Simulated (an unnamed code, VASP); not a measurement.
MoS2: VASP beside the unnamed code

Contents of INCAR:

```
SYSTEM = MoS2
PREC = Accurate
ENCUT = 400
EDIFF = 1E-6
ISMEAR = -1
SIGMA = 0.02
LREAL = .False.
LASPH = .True.
NELM = 120
ALGO = Normal
ISIF = 2
LWAVE = .False.
LCHARG = .False.
LDIPOL = .True.
IDIPOL = 3
DIPOL = 0.5 0.5 0.299
GGA = PE
NBANDS = 20
GGA_COMPAT = .False.
NELMDL = -8
```

The input KPOINTS:

```
Automatic mesh
0
Gamma
  6 6 1
  0 0 0
```

Contents of POSCAR:

```
MoS2
1.0
    3.2137650104      0.0000000000      0.0000000000
   -1.6068825052      2.7832021408      0.0000000000
    0.0000000000      0.0000000000     30.1028110312
Mo S
1 2
Direct
    0.0000000000      0.0000000000      0.2989754010
    0.3333333333      0.6666666667      0.3506585513
    0.6666666667      0.3333333333      0.2472922507
```

Input for the unnamed code:

```yaml
crystal:
  lattice:
    - [3.2137650104, 0.0, 0.0]
    - [-1.6068825052, 2.7832021408, 0.0]
    - [0.0, 0.0, 30.1028110312]
  atoms:
    - { symbol: Mo, position: [0.0, 0.0, 0.298975401] }
    - { symbol: S, position: [0.3333333333, 0.6666666667, 0.3506585513] }
    - { symbol: S, position: [0.6666666667, 0.3333333333, 0.2472922507] }
  periodic: [true, true, false]
kpoints:
  mp_grid: { grid: [6, 6, 1] }
hamiltonian:
  xc: pbe
scf:
  occupations: { method: fermi_dirac, width: 0.02 }
  n_extra_bands: 4
output:
  forces: true
  stress: true
  eigenvalues: true
basis:
  ecutwfc: 900
```

Alike in both runs: task single point; functional PBE; k mesh 6 × 6 × 1; occupations fermi-dirac, width 0.02 eV; no spin polarisation.

|  | VASP | unnamed code |
| --- | --- | --- |
| version | VASP 6.6.1 | unnamed code |
| potentials or method | VASP PAW PBE potentials, release 64 (Mo_sv, S) | plane waves |
| plane-wave cutoff (eV) | 400 | 900 |
| valence electrons in the cell | 26 | 26 |

The unnamed code gave:

```
rms of the force components (eV/Å) : 0.108
```

**Question.** Which values does VASP return?

**Answer.** rms of the force components (eV/Å): 0.106.

Atom by atom the forces differ by 0.002 eV/Å (rms over components). The functional is the same, so the differences come from potentials, cutoffs and numerics.

The k mesh is coarse, so the values compare programs but aren't converged.

How long it took:

|  | VASP | unnamed code |
| --- | --- | --- |
| wall time | not given | 2.9 s |
| run on | 1 core | 4 threads |
| processor | Intel Xeon 8259CL | Arm Neoverse V1 |
| launch command | `mpirun -np 1 vasp_std > vasp.out` | `dft run input.yaml --threads 4 --pin off --max-ram 4608MiB --backend cpu --events-out ev --progress --plain --runs-dir out` |

Each run was timed once on a shared host, so it is rough. A time includes anything else that the run computed. The unnamed code was a development build.
